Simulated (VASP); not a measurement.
# CsCl (I4mm) in VASP: single point with PBE

Aim: the single point of CsCl with PBE.

Everything below comes from runs of VASP 6.6.1. Logs are shortened: lines on timing, memory, paths and dates and some standing lists are left out, and cuts for length are marked.

### 1 The cell of the first run

The structure is tetragonal, space group I4mm (No. 107). The conventional cell has a = 4.964 Å, b = 4.964 Å, c = 7.020 Å, α = 90.00°, β = 90.00°, γ = 90.00°. Cs (site symmetry 4mm) has 6 Cl at 3.36 to 3.66 Å within 4.4 Å. Cl (site symmetry 4mm) has 6 Cs at 3.36 to 3.66 Å within 4.4 Å.

### 2 Single point, PBE (one atom moved)

INCAR reads:

```
PREC     = Accurate       # precision mode
ENCUT    = 500            # plane-wave cutoff, eV
EDIFF    = 1E-6           # SCF threshold, eV
ISMEAR   = 0              # smearing method
SIGMA    = 0.02           # smearing width, eV
LREAL    = False          # projectors in reciprocal space
LASPH    = True           # aspherical terms in the spheres
NELM     = 120            # most SCF steps
ALGO     = Normal         # electronic algorithm
ISIF     = 2              # what is computed and relaxed
LWAVE    = False          # write WAVECAR
LCHARG   = False          # write CHGCAR
GGA      = PE             # functional
NBANDS   = 15             # bands
GGA_COMPAT= False
```

KPOINTS reads:

```
regular mesh
0
Gamma
  6 6 6
```

POSCAR reads:

```
CsCl
1.0
    0.0000000000      3.5100000000      3.5100000000
    3.5100000000      0.0000000000      3.5100000000
    3.5100000000      3.5100000000      0.0000000000
Cs Cl
1 1
Direct
    0.0000000000      0.0000000000      0.0000000000
    0.5213675214      0.5213675214      0.4786324786
```

Potentials or basis: VASP PAW PBE potentials, release 64 (Cs_sv, Cl).

Launch:

```bash
cat potpaw_PBE.64/Cs_sv/POTCAR potpaw_PBE.64/Cl/POTCAR > POTCAR
mpirun -np 1 vasp_std > vasp.out
```

OUTCAR:

```text
PREC = Accurate
   ENCUT = 500
   EDIFF = 1E-6
   ISMEAR = 0
   LREAL = False
   LASPH = True
   NELM = 120
   ISIF = 2
   GGA = PE

 ion  position               nearest neighbor table
   1  0.000  0.000  0.000-
   2  0.521  0.521  0.479-

  LATTYP: Found a face centered cubic cell.
 ALAT       =     7.0200000000

  Lattice vectors:

 A1 = (   0.0000000000,   3.5100000000,   3.5100000000)
 A2 = (   3.5100000000,   0.0000000000,   3.5100000000)
 A3 = (   3.5100000000,   3.5100000000,   0.0000000000)

Analysis of symmetry for initial positions (statically):
=====================================================================
 Subroutine PRICEL returns:
 Original cell was already a primitive cell.

 Routine SETGRP: Setting up the symmetry group for a
 face centered cubic supercell.

 Subroutine GETGRP returns: Found  8 space group operations
 (whereof  8 operations were pure point group operations)
 out of a pool of 48 trial point group operations.

The static configuration has the point symmetry C_4v.

Analysis of symmetry for dynamics (positions and initial velocities):
=====================================================================
 Subroutine PRICEL returns:
 Original cell was already a primitive cell.

 Routine SETGRP: Setting up the symmetry group for a
 face centered cubic supercell.

 Subroutine GETGRP returns: Found  8 space group operations
 (whereof  8 operations were pure point group operations)
 out of a pool of 48 trial point group operations.

The dynamic configuration has the point symmetry C_4v.

 Subroutine INISYM returns: Found  8 space group operations
 (whereof  8 operations are pure point group operations),
 and found     1 'primitive' translations

----------------------------------------------------------------------------------------

                                     Primitive cell

  volume of cell :      86.4871

  direct lattice vectors                    reciprocal lattice vectors
     0.000000000  3.510000000  3.510000000    -0.142450142  0.142450142  0.142450142
     3.510000000  0.000000000  3.510000000     0.142450142 -0.142450142  0.142450142
     3.510000000  3.510000000  0.000000000     0.142450142  0.142450142 -0.142450142

  length of vectors
     4.963889604  4.963889604  4.963889604     0.246730884  0.246730884  0.246730884

  position of ions in fractional coordinates (direct lattice)
     0.000000000  0.000000000  0.000000000
     0.521367521  0.521367521  0.478632479

  ion indices of the primitive-cell ions
   primitive index   ion index
                 1           1
                 2           2

----------------------------------------------------------------------------------------

 KPOINTS: regular mesh

Automatic generation of k-mesh.
 Grid dimensions read from file:
 generate k-points for:    6    6    6

 Generating k-lattice:

  Cartesian coordinates                     Fractional coordinates (reciprocal lattice)
    -0.023741690  0.023741690  0.023741690     0.166666667  0.000000000  0.000000000
     0.023741690 -0.023741690  0.023741690     0.000000000  0.166666667  0.000000000
     0.023741690  0.023741690 -0.023741690     0.000000000  0.000000000  0.166666667

  Length of vectors
     0.041121814  0.041121814  0.041121814

  Shift w.r.t. Gamma in fractional coordinates (k-lattice)
     0.000000000  0.000000000  0.000000000

 Subroutine IBZKPT returns following result:
 ===========================================

 Found     30 irreducible k-points:

 Following reciprocal coordinates:
            Coordinates               Weight
  0.000000  0.000000  0.000000      1.000000
  0.166667  0.000000  0.000000      8.000000
  0.333333  0.000000  0.000000      8.000000
  0.500000  0.000000  0.000000      4.000000
  0.166667  0.166667  0.000000      2.000000
  0.000000  0.166667  0.166667      4.000000
[... 16 lines left out ...]
  0.500000  0.333333  0.166667      8.000000
  0.166667  0.500000  0.333333      8.000000
 [... further k-points ...]
   k-points           NKPTS =     30   k-points in BZ     NKDIM =     30   number of bands    NBANDS=     15
   number of dos      NEDOS =    301   number of ions     NIONS =      2
   total plane-waves  NPLWV =  46656
   dimension x,y,z NGX =    36 NGY =   36 NGZ =   36
   dimension x,y,z NGXF=    72 NGYF=   72 NGZF=   72
   ions per type =               1   1
   NGX,Y,Z   is equivalent  to a cutoff of  12.06, 12.06, 12.06 a.u.
   NGXF,Y,Z  is equivalent  to a cutoff of  24.11, 24.11, 24.11 a.u.
 SYSTEM =  unknown system
   PREC   = accura    normal or accurate (medium, high low for compatibility)
   ISTART =      0    job   : 0-new  1-cont  2-samecut
   ICHARG =      2    charge: 1-file 2-atom 10-const
   ISPIN  =      1    spin polarized calculation?
   LNONCOLLINEAR =      F non collinear calculations
   LSORBIT =      F    spin-orbit coupling
   LASPH  =      T    aspherical Exc in radial PAW
   ENCUT  =  500.0 eV  36.75 Ry    6.06 a.u.   9.05  9.05  9.05*2*pi/ulx,y,z
   NELM   =    120;   NELMIN=  2; NELMDL= -5     # of ELM steps
   EDIFF  = 0.1E-05   stopping-criterion for ELM
   LREAL  =      F    real-space projection
   EDIFFG = 0.1E-04   stopping-criterion for IOM
   NSW    =      0    number of steps for IOM
   IBRION =     -1    ionic relax: 0-MD 1-quasi-New 2-CG
   NFREE  =      0    steps in history (QN), initial steepest desc. (CG)
   ISIF   =      2    stress and relaxation
   ISYM   =      2    0-nonsym 1-usesym 2-fastsym
   POTIM  = 0.5000    time-step for ionic-motion
   TEBEG  =    0.0;   TEEND  =   0.0 temperature during run
   PSTRESS=    0.0 pullay stress
   NELECT =      16.0000    total number of electrons
   NUPDOWN=      -1.0000    fix difference up-down
   EMIN   =  10.00;   EMAX   =-10.00  energy-range for DOS
   EFERMI =   0.00;   METHOD = LEGACY
   ISMEAR =     0;   SIGMA  =   0.02  broadening in eV -4-tet -1-fermi 0-gaus
   EFERMI_NEDOS =   21; number of points for ismear=-14 and -15
   IALGO  =     38    algorithm
   IMIX   =      4    mixing-type and parameters
     AMIX     =   0.40;   BMIX     =  1.00
     AMIX_MAG =   1.60;   BMIX_MAG =  1.00
  volume/ion in A,a.u.               =      43.24       291.82
  Fermi-wavevector in a.u.,A,eV,Ry     =   0.932820  1.762774 11.839145  0.870153
  Thomas-Fermi vector in A             =   2.059457
   LORBIT       =      0    0 simple, 1 ext, 2 COOP (PROOUT), +10 PAW based schemes
   GGA     = PE    functional components
   LHFCALC =     F    Hartree Fock is set to
   AEXX    =    0.0000 exact exchange contribution
   IVDW    =     0    specifies the selected vdW correction
   LEPSILON=     F    determine dielectric tensor
   LRPA    =     F    only Hartree local field effects (RPA)
 non-spin polarized calculation
 Gauss-broadening in eV      SIGMA  =   0.02
  energy-cutoff  :      500.00
  volume of cell :       86.49
 maximum number of plane-waves:      2210
   NGX = 19   NGY = 19   NGZ = 19

 number of electron      15.9999995 magnetization

 Free energy of the ion-electron system (eV)
  ---------------------------------------------------
  ext. energy  EPLUGINS =         0.00000000
  ---------------------------------------------------
  free energy    TOTEN  =        -6.62422224 eV

  energy without entropy =       -6.62422224  energy(sigma->0) =       -6.62422224

 E-fermi :  -1.5033     XC(G=0):  -7.1863

 val. band max:       -1.5877211598   @ k =   0.0000   0.5000   0.5000
 cond. band min:       3.3042826154   @ k =   0.0000   0.0000   0.0000
 fundamental gap:      4.8920037751
 Fermi energy:        -1.5032966054

 k-point     1 :       0.0000    0.0000    0.0000
  band No.  band energies     occupation
      1     -20.5482      2.00000
      2     -13.4757      2.00000
      3      -7.2710      2.00000
      4      -7.2657      2.00000
      5      -7.2657      2.00000
      6      -1.6189      2.00000
      7      -1.6189      2.00000
      8      -1.6114      2.00000
      9       3.3043      0.00000
     10       5.4427      0.00000
     11       5.4544      0.00000
     12       5.4544      0.00000
     13       6.3479      0.00000
     14       6.3824      0.00000
     15       9.1991      0.00000

 k-point     2 :       0.1667    0.0000    0.0000
  band No.  band energies     occupation
      1     -20.5401      2.00000
      2     -13.4902      2.00000
      3      -7.2981      2.00000
      4      -7.2703      2.00000
      5      -7.2692      2.00000
      6      -1.7981      2.00000
      7      -1.7063      2.00000
      8      -1.6973      2.00000
      9       3.8668      0.00000
     10       5.3285      0.00000
     11       5.7387      0.00000
     12       5.7393      0.00000
     13       6.7410      0.00000
     14       6.7777      0.00000
     15      10.0947      0.00000

 k-point     3 :       0.3333    0.0000    0.0000
  band No.  band energies     occupation
      1     -20.5237      2.00000
      2     -13.5193      2.00000
      3      -7.3510      2.00000
      4      -7.2806      2.00000
      5      -7.2761      2.00000
      6      -2.0958      2.00000
      7      -1.8712      2.00000
      8      -1.8627      2.00000
      9       5.0079      0.00000
     10       5.5116      0.00000
     11       6.5054      0.00000
     12       6.5057      0.00000
     13       7.7290      0.00000
     14       7.7728      0.00000
     15      10.3064      0.00000
[... 343 lines left out ...]
 k-point    23 :       0.5000    0.3333    0.1667
  band No.  band energies     occupation
      1     -20.5139      2.00000
      2     -13.5087      2.00000
      3      -7.4459      2.00000
      4      -7.4442      2.00000
      5      -7.3077      2.00000
      6      -1.9778      2.00000
      7      -1.8413      2.00000
      8      -1.6308      2.00000
      9       4.7878      0.00000
     10       5.4442      0.00000
     11       6.7697      0.00000
     12       7.4142      0.00000
     13       7.8096      0.00000
     14       8.6666      0.00000
     15       8.9181      0.00000

 k-point    24 :       0.1667    0.5000    0.3333
  band No.  band energies     occupation
      1     -20.5141      2.00000
      2     -13.5074      2.00000
      3      -7.4455      2.00000
      4      -7.4429      2.00000
      5      -7.3099      2.00000
      6      -1.9798      2.00000
      7      -1.8427      2.00000
      8      -1.6386      2.00000
      9       4.8085      0.00000
     10       5.4603      0.00000
     11       6.7676      0.00000
     12       7.4032      0.00000
     13       7.8196      0.00000
     14       8.6367      0.00000
     15       8.9114      0.00000

 [... further k-points ...]
[... 5 lines left out ...]
  --------------------------------------------------------------------------------------
  -------------------------------------------------------------------------------------
  Total        0.1625635      0.1625635      0.3354666      0.0000000      0.0000000     -0.0000000
  in kB        3.0114956      3.0114956      6.2145326      0.0000000      0.0000000     -0.0000000
  external PRESSURE =       4.0791746 kB  Pullay stress =       0.0000000 kB

 VOLUME and BASIS-vectors are now :
 -----------------------------------------------------------------------------
  energy-cutoff  :      500.00
  volume of cell :       86.49
      direct lattice vectors                 reciprocal lattice vectors
     0.000000000  3.510000000  3.510000000    -0.142450142  0.142450142  0.142450142
     3.510000000  0.000000000  3.510000000     0.142450142 -0.142450142  0.142450142
     3.510000000  3.510000000  0.000000000     0.142450142  0.142450142 -0.142450142

 POSITION                                       TOTAL-FORCE (eV/Angst)
 -----------------------------------------------------------------------------------
      0.00000      0.00000      0.00000         0.000000      0.000000      0.144116
      3.51000      3.51000      3.66000         0.000000      0.000000     -0.144116
 -----------------------------------------------------------------------------------
    total drift:                               -0.000000     -0.000000      0.000079

  FREE ENERGIE OF THE ION-ELECTRON SYSTEM (eV)
  ---------------------------------------------------
  free  energy   TOTEN  =        -6.6242222352 eV

  energy  without entropy=       -6.6242222352  energy(sigma->0) =       -6.62422224
```

It took 48 s on 1 thread of Intel Xeon 8259CL, shared host; peak memory 0.21 GiB.

Results:

| Quantity | Value |
| --- | --- |
| Free energy | -6.6242 eV |
| Pressure | 0.4 GPa |
| Largest force | 0.144 eV/Å |
| Band gap on the k mesh | 4.89 eV, indirect (least direct gap 4.92 eV) |

Forces in eV/Å, atoms in the order of the input:
```
Cs   0.000  0.000  0.144
Cl   0.000  0.000 -0.144
```

Levels at points of the mesh, in eV from the valence-band top:
```csv
k point,band 4,band 5,band 6,band 7,band 8,band 9,band 10,band 11,band 12,band 13
"(0.00, 0.00, 0.00)",-5.68,-5.68,-0.03,-0.03,-0.02,4.89,7.03,7.04,7.04,7.94
"(0.50, 0.00, 0.00)",-5.70,-5.69,-0.64,-0.36,-0.35,6.92,7.76,8.68,8.69,10.34
"(0.50, 0.50, 0.00)",-5.84,-5.84,-0.01,-0.01,-0.01,5.51,7.32,8.92,8.93,10.00
"(0.00, 0.50, 0.50)",-5.84,-5.84,-0.02,-0.02,0.00,5.54,7.31,8.93,9.16,9.74
```

Caveat: the cell differs from its parent crystal (one atom moved); spin-orbit coupling is left out, which moves the levels of the heavy elements.
